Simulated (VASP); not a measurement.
# CdSiN2 (P3m1) in VASP: further runs

Aim: see how the results for CdSiN2 move with the level of theory and the settings. Levels: r2SCAN, PBE. Tasks: single point.

Everything below comes from runs of VASP 6.6.1. Logs are shortened: lines on timing, memory, paths and dates and some standing lists are left out, and cuts for length are marked.

## Step 1: The cell of the first run

It takes space group P3m1 (No. 156, trigonal). Conventional cell: a = 3.148 Å, b = 3.148 Å, c = 5.801 Å, α = 90.00°, β = 90.00°, γ = 120.00°. Within 2.9 Å of Cd (site symmetry 3m) lie 4 N at 2.17 to 2.32 Å. Within 2.2 Å of Si (site symmetry 3m) lie 4 N at 1.64 to 1.93 Å. Within 2.6 Å of N (site symmetry 3m) lie 3 Si at 1.93 Å and 1 Cd at 2.32 Å. N (site symmetry 3m) has 1 Si at 1.64 Å and 3 Cd at 2.17 Å within 2.2 Å.

## Step 2: Single point, r2SCAN (12.45 Å³/atom)

Input file POSCAR:

```
CdSiN2
1.0
    3.1481896559      0.0000000000      0.0000000000
   -1.5740948279      2.7264122179      0.0000000000
    0.0000000000      0.0000000000      5.8014692495
Cd Si N
1 1 2
Direct
    0.3333333333      0.6666666667      0.0107310115
    0.6666666667      0.3333333333      0.5236034721
    0.3333333333      0.6666666667      0.4099277693
    0.6666666667      0.3333333333      0.8057377471
```

Input file INCAR.step1:

```
SYSTEM = CdSiN2
PREC = Accurate
ENCUT = 660
ISMEAR = -1
SIGMA = 0.02
LREAL = .False.
LASPH = .True.
NELM = 120
NBANDS = 21
GGA = PE
ALGO = Normal
EDIFF = 1E-5
LWAVE = .True.
LCHARG = .False.
GGA_COMPAT = .False.
```

Input file INCAR.step2:

```
SYSTEM = CdSiN2
PREC = Accurate
ENCUT = 660
EDIFF = 1E-6
ISMEAR = -1
SIGMA = 0.02
LREAL = .False.
LASPH = .True.
NELM = 120
ALGO = Normal
ISIF = 2
LWAVE = .False.
LCHARG = .True.
METAGGA = R2SCAN
LMIXTAU = .True.
LELF = .True.
LVHAR = .True.
NBANDS = 21
ISTART = 1
GGA_COMPAT = .False.
```

Input file KPOINTS:

```
Automatic mesh
0
Gamma
  9 9 4
  0 0 0
```

Potentials or basis: VASP PAW PBE potentials, release 64 (Cd, Si, N).

Launch:

```bash
$ cat potpaw_PBE.64/Cd/POTCAR potpaw_PBE.64/Si/POTCAR potpaw_PBE.64/N/POTCAR > POTCAR
$ cp INCAR.step1 INCAR
$ mpirun -np 1 vasp_std > vasp.out
$ cp INCAR.step2 INCAR
$ mpirun -np 1 vasp_std > vasp.out
```

OUTCAR:

```text
SYSTEM = CdSiN2
   PREC = Accurate
   ENCUT = 660
   EDIFF = 1E-6
   ISMEAR = -1
   LREAL = .False.
   LASPH = .True.
   NELM = 120
   ISIF = 2
   METAGGA = R2SCAN
   ISTART = 1

 ion  position               nearest neighbor table
   1  0.333  0.667  0.011-   4 2.17   4 2.17   4 2.17   3 2.32   2 3.36   2 3.36   2 3.36
   2  0.667  0.333  0.524-   4 1.64   3 1.93   3 1.93   3 1.93   1 3.36   1 3.36   1 3.36
   3  0.333  0.667  0.410-   2 1.93   2 1.93   2 1.93   1 2.32
   4  0.667  0.333  0.806-   2 1.64   1 2.17   1 2.17   1 2.17

  LATTYP: Found a hexagonal cell.
 ALAT       =     3.1481896559
 C/A-ratio  =     1.8427953470

  Lattice vectors:

 A1 = (   3.1481896559,   0.0000000000,   0.0000000000)
 A2 = (  -1.5740948279,   2.7264122179,   0.0000000000)
 A3 = (   0.0000000000,   0.0000000000,   5.8014692495)

Analysis of symmetry for initial positions (statically):
=====================================================================
 Subroutine PRICEL returns:
 Original cell was already a primitive cell.

 Routine SETGRP: Setting up the symmetry group for a
 hexagonal supercell.

 Subroutine GETGRP returns: Found  6 space group operations
 (whereof  6 operations were pure point group operations)
 out of a pool of 24 trial point group operations.

The static configuration has the point symmetry C_3v.

Analysis of symmetry for dynamics (positions and initial velocities):
=====================================================================
 Subroutine PRICEL returns:
 Original cell was already a primitive cell.

 Routine SETGRP: Setting up the symmetry group for a
 hexagonal supercell.

 Subroutine GETGRP returns: Found  6 space group operations
 (whereof  6 operations were pure point group operations)
 out of a pool of 24 trial point group operations.

The dynamic configuration has the point symmetry C_3v.

 Subroutine INISYM returns: Found  6 space group operations
 (whereof  6 operations are pure point group operations),
 and found     1 'primitive' translations

----------------------------------------------------------------------------------------
[... 89 lines left out ...]
   ISTART =      1    job   : 0-new  1-cont  2-samecut
   ICHARG =      0    charge: 1-file 2-atom 10-const
   ISPIN  =      1    spin polarized calculation?
   LNONCOLLINEAR =      F non collinear calculations
   LSORBIT =      F    spin-orbit coupling
   LASPH  =      T    aspherical Exc in radial PAW
   ENCUT  =  660.0 eV  48.51 Ry    6.96 a.u.   6.59  6.59 12.15*2*pi/ulx,y,z
   NELM   =    120;   NELMIN=  2; NELMDL=  0     # of ELM steps
   EDIFF  = 0.1E-05   stopping-criterion for ELM
   LREAL  =      F    real-space projection
   EDIFFG = 0.1E-04   stopping-criterion for IOM
   NSW    =      0    number of steps for IOM
   IBRION =     -1    ionic relax: 0-MD 1-quasi-New 2-CG
   NFREE  =      0    steps in history (QN), initial steepest desc. (CG)
   ISIF   =      2    stress and relaxation
   ISYM   =      2    0-nonsym 1-usesym 2-fastsym
   POTIM  = 0.5000    time-step for ionic-motion
   TEBEG  =    0.0;   TEEND  =   0.0 temperature during run
   PSTRESS=    0.0 pullay stress
   NELECT =      26.0000    total number of electrons
   NUPDOWN=      -1.0000    fix difference up-down
   EMIN   =  10.00;   EMAX   =-10.00  energy-range for DOS
   EFERMI =   0.00;   METHOD = LEGACY
   ISMEAR =    -1;   SIGMA  =   0.02  broadening in eV -4-tet -1-fermi 0-gaus
   EFERMI_NEDOS =   21; number of points for ismear=-14 and -15
   IALGO  =     38    algorithm
   IMIX   =      4    mixing-type and parameters
     AMIX     =   0.40;   BMIX     =  1.00
     AMIX_MAG =   1.60;   BMIX_MAG =  1.00
  volume/ion in A,a.u.               =      12.45        84.01
  Fermi-wavevector in a.u.,A,eV,Ry     =   1.318264  2.491158 23.644486  1.737821
  Thomas-Fermi vector in A             =   2.448246
   LORBIT       =      0    0 simple, 1 ext, 2 COOP (PROOUT), +10 PAW based schemes
   METAGGA = R2SCAN    functional components
   LHFCALC =     F    Hartree Fock is set to
   AEXX    =    0.0000 exact exchange contribution
   IVDW    =     0    specifies the selected vdW correction
   LEPSILON=     F    determine dielectric tensor
   LRPA    =     F    only Hartree local field effects (RPA)
 non-spin polarized calculation
  energy-cutoff  :      660.00
  volume of cell :       49.80
 maximum number of plane-waves:      1956
 NGX is ok and might be reduce to    28
   NGX = 13   NGY = 13   NGZ = 25

 number of electron      26.0000003 magnetization

 Free energy of the ion-electron system (eV)
  ---------------------------------------------------
  ext. energy  EPLUGINS =         0.00000000
  ---------------------------------------------------
  free energy    TOTEN  =       -48.03024547 eV

  energy without entropy =      -48.02988501  energy(sigma->0) =      -48.03006524

 E-fermi :   5.4990     XC(G=0): -11.7799

 val. band max:        5.4835542801   @ k =   0.0000   0.0000   0.0000
 cond. band min:       6.0594501037   @ k =   0.0000   0.0000   0.2500
 fundamental gap:      0.5758958236
 Fermi energy:         5.4989643226

 k-point     1 :       0.0000    0.0000    0.0000
  band No.  band energies     occupation
      1     -13.4251      2.00000
      2     -10.1474      2.00000
      3      -3.7574      2.00000
      4      -3.3648      2.00000
      5      -3.3648      2.00000
      6      -2.6750      2.00000
[... 565 lines left out ...]
     20      15.9324      0.00000
     21      16.9398      0.00000

 [... further k-points ...]

------------------------ aborting loop because EDIFF is reached ----------------------------------------

  FORCE on cell =-STRESS in cart. coord.  units (eV):
  Direction    XX          YY          ZZ          XY          YZ          ZX
  --------------------------------------------------------------------------------------
  -------------------------------------------------------------------------------------
  Total       -0.9597984     -0.9597984     -1.7419192     -0.0000000      0.0000000      0.0000000
  in kB      -30.8816285    -30.8816285    -56.0464613     -0.0000000      0.0000000      0.0000000
  external PRESSURE =     -39.2699061 kB  Pullay stress =       0.0000000 kB

 VOLUME and BASIS-vectors are now :
 -----------------------------------------------------------------------------
  energy-cutoff  :      660.00
  volume of cell :       49.80
      direct lattice vectors                 reciprocal lattice vectors
     3.148189656  0.000000000  0.000000000     0.317642871  0.183391197  0.000000000
    -1.574094828  2.726412218  0.000000000     0.000000000  0.366782394  0.000000000
     0.000000000  0.000000000  5.801469250     0.000000000  0.000000000  0.172370128

 POSITION                                       TOTAL-FORCE (eV/Angst)
 -----------------------------------------------------------------------------------
     -0.00000      1.81761      0.06226         0.000000     -0.000000     -0.115780
      1.57409      0.90880      3.03767         0.000000     -0.000000      0.403899
     -0.00000      1.81761      2.37818        -0.000000      0.000000      0.072070
      1.57409      0.90880      4.67446        -0.000000     -0.000000     -0.360189
 -----------------------------------------------------------------------------------
    total drift:                                0.000000     -0.000000      0.001179

  FREE ENERGIE OF THE ION-ELECTRON SYSTEM (eV)
  ---------------------------------------------------
  free  energy   TOTEN  =       -48.0302454650 eV

  energy  without entropy=      -48.0298850128  energy(sigma->0) =      -48.03006524
```

OUTCAR.step1:

```text
SYSTEM = CdSiN2
   PREC = Accurate
   ENCUT = 660
   ISMEAR = -1
   LREAL = .False.
   LASPH = .True.
[... 805 lines left out ...]
      1.57409      0.90880      3.03767         0.000000     -0.000000      0.064009
     -0.00000      1.81761      2.37818         0.000000      0.000000     -0.009682
      1.57409      0.90880      4.67446        -0.000000      0.000000     -0.086390
 -----------------------------------------------------------------------------------
    total drift:                               -0.000000     -0.000000     -0.000164

  FREE ENERGIE OF THE ION-ELECTRON SYSTEM (eV)
  ---------------------------------------------------
  free  energy   TOTEN  =       -23.0862905804 eV

  energy  without entropy=      -23.0859209942  energy(sigma->0) =      -23.08610579
```

It took 4.1 min on 1 thread of Intel Xeon 8481C, shared host; peak memory 0.24 GiB.

Results:

* Free energy: -48.0302 eV
* Pressure: -3.9 GPa
* Largest force: 0.404 eV/Å
* Band gap on the k mesh: zero (filled and empty bands touch)

Forces in eV/Å, atoms in the order of the input:
```
Cd   0.000  0.000 -0.116
Si   0.000  0.000  0.404
N    0.000  0.000  0.072
N    0.000  0.000 -0.360
```

Stress tensor (GPa, compression positive):
```
-3.09  0.00  0.00
 0.00 -3.09  0.00
 0.00  0.00 -5.60
```

Caveat: the cell stands under tension; semilocal functionals underestimate gaps, and a narrow one can read as zero; the PAW data sets were made with another functional, which shifts forces and pressure a little.

## Step 3: Single point, PBE

Input file INCAR:

```
SYSTEM = CdSiN2
ALGO     = Normal         ! electronic algorithm
EDIFF    = 1E-6           ! SCF threshold, eV
ENCUT    = 600            ! plane-wave cutoff, eV
GGA      = PE             ! functional
GGA_COMPAT= .False.      
ISIF     = 2              ! what is computed and relaxed
ISMEAR   = -1             ! smearing method
LASPH    = .True.         ! aspherical terms in the spheres
LCHARG   = .False.        ! write CHGCAR
LREAL    = .False.        ! projectors in reciprocal space
LWAVE    = .False.        ! write WAVECAR
NBANDS   = 21             ! bands
NELM     = 120            ! most SCF steps
PREC     = Accurate       ! precision mode
SIGMA    = 0.02           ! smearing width, eV
```

Input file KPOINTS:

```
k-points
0
Gamma
  9 9 4
  0 0 0
```

Input file POSCAR:

```
CdSiN2
1.0
    3.1506466926      0.0000000000      0.0000000000
   -1.5753233463      2.7285400741      0.0000000000
    0.0000000000      0.0000000000      5.7823569046
Cd Si N
1 1 2
Direct
    0.3333333333      0.6666666667      0.0100593009
    0.6666666667      0.3333333333      0.5235966066
    0.3333333333      0.6666666667      0.4097884848
    0.6666666667      0.3333333333      0.8065556076
```

Potentials or basis: VASP PAW PBE potentials, release 64 (Cd, Si, N).

Launch:

```bash
$ cat potpaw_PBE.64/Cd/POTCAR potpaw_PBE.64/Si/POTCAR potpaw_PBE.64/N/POTCAR > POTCAR
$ mpirun -np 1 vasp_std > vasp.out
```

Wall time 42 s (1 thread of Intel Xeon 8481C, shared host); peak memory 0.22 GiB.

It converged, with:

| Item | Value |
| --- | --- |
| Free energy | -23.0808 eV |
| Pressure | 0.8 GPa |
| Largest force | 0.153 eV/Å |
| Band gap on the k mesh | zero (filled and empty bands touch) |

Forces in eV/Å, atoms in the order of the input:
```
Cd   0.000  0.000  0.116
Si   0.000  0.000  0.029
N    0.000  0.000  0.009
N    0.000  0.000 -0.153
```

Levels at points of the mesh, in eV from the Fermi level:
| k point | band 10 | band 11 | band 12 | band 13 | band 14 | band 15 | band 16 | band 17 |
| --- | --- | --- | --- | --- | --- | --- | --- | --- |
| (0.00, 0.00, 0.00) | -4.09 | -2.74 | -0.50 | -0.02 | -0.02 | 2.45 | 6.16 | 6.16 |
| (0.00, 0.00, 0.50) | -4.03 | -4.03 | -0.11 | -0.11 | 0.94 | 2.24 | 6.00 | 6.22 |

Caveat: semilocal functionals underestimate gaps, and a narrow one can read as zero.

## Step 4: Single point, PBE (13.17 Å³/atom)

This run uses another cell than the first one, of 13.17 Å³/atom.

Input file INCAR:

```
ALGO     = Normal         # electronic algorithm
EDIFF    = 1E-6           # SCF threshold, eV
ENCUT    = 600            # plane-wave cutoff, eV
GGA      = PE             # functional
GGA_COMPAT= F            
ISIF     = 2              # what is computed and relaxed
ISMEAR   = -1             # smearing method
LASPH    = T              # aspherical terms in the spheres
LCHARG   = F              # write CHGCAR
LREAL    = F              # projectors in reciprocal space
LWAVE    = F              # write WAVECAR
NBANDS   = 21             # bands
NELM     = 120            # most SCF steps
PREC     = Accurate       # precision mode
SIGMA    = 0.02           # smearing width, eV
```

Input file KPOINTS:

```
k-points
0
Gamma
  9 9 4
```

Input file POSCAR:

```
CdSiN2
1.0
    3.2124397667      0.0000000000      0.0000000000
   -1.6062198833      2.7820544461      0.0000000000
    0.0000000000      0.0000000000      5.8957652437
Cd Si N
1 1 2
Direct
    0.3333333333      0.6666666667      0.0100593009
    0.6666666667      0.3333333333      0.5235966066
    0.3333333333      0.6666666667      0.4097884848
    0.6666666667      0.3333333333      0.8065556076
```

Launch:

```bash
$ cat potpaw_PBE.64/Cd/POTCAR potpaw_PBE.64/Si/POTCAR potpaw_PBE.64/N/POTCAR > POTCAR
$ mpirun -np 1 vasp_std > vasp.out
```

It took 50 s on 1 thread of Intel Xeon (Emerald Rapids), shared host; peak memory 0.22 GiB.

Results (log left out):

| Quantity | Value |
| --- | --- |
| Free energy | -23.0169 eV |
| Pressure | -7.6 GPa |
| Largest force | 0.678 eV/Å |
| Band gap on the k mesh | zero (filled and empty bands touch) |

Forces on the atoms (eV/Å):
```
Cd   0.000  0.000 -0.316
Si   0.000  0.000  0.678
N    0.000  0.000  0.120
N    0.000  0.000 -0.482
```

Stress tensor (GPa, compression positive):
```
 -6.26   0.00   0.00
  0.00  -6.26   0.00
  0.00   0.00 -10.39
```

Levels at points of the mesh, in eV from the Fermi level:
```
           k point  band 9  band 10  band 11  band 12  band 13  band 14  band 15  band 16  band 17  band 18
(0.00, 0.00, 0.00)   -3.88    -3.88    -2.64    -0.78    -0.01    -0.01     2.18     5.91     5.91     6.18
(0.00, 0.00, 0.50)   -5.13    -3.82    -3.82    -0.09    -0.09     0.60     2.06     5.80     5.96     5.96
```

Caveat: the cell stands under tension; semilocal functionals underestimate gaps, and a narrow one can read as zero.

## Step 5: Summary

```tsv
level	cell	cutoff (eV)	gap on the mesh (eV)	pressure (GPa)	largest force (eV/Å)
r2SCAN	a = 3.148, b = 3.148, c = 5.801 Å, angles 90.0, 90.0, 120.0°, 4 atoms, atomic positions A	660	none	-3.9	0.40
PBE	a = 3.151, b = 3.151, c = 5.782 Å, angles 90.0, 90.0, 120.0°, 4 atoms, atomic positions B	600	none	0.8	0.15
PBE	a = 3.212, b = 3.212, c = 5.896 Å, angles 90.0, 90.0, 120.0°, 4 atoms, atomic positions B	600	none	-7.6	0.68
```

Alike in all rows: task single point; potentials or basis VASP PAW PBE potentials, release 64 (Cd, Si, N); no spin polarisation; k mesh 9 × 9 × 4; smearing fermi-dirac 0.02 eV.

Caveats: semilocal functionals underestimate gaps, and a narrow one can read as zero; the cell stands under tension (at least some runs); the PAW data sets were made with another functional, which shifts forces and pressure a little (at least some runs).

Absolute energies hang on the potentials; compare differences alone.

The gap in the log of VASP goes by the Fermi energy; the results here count the filled bands.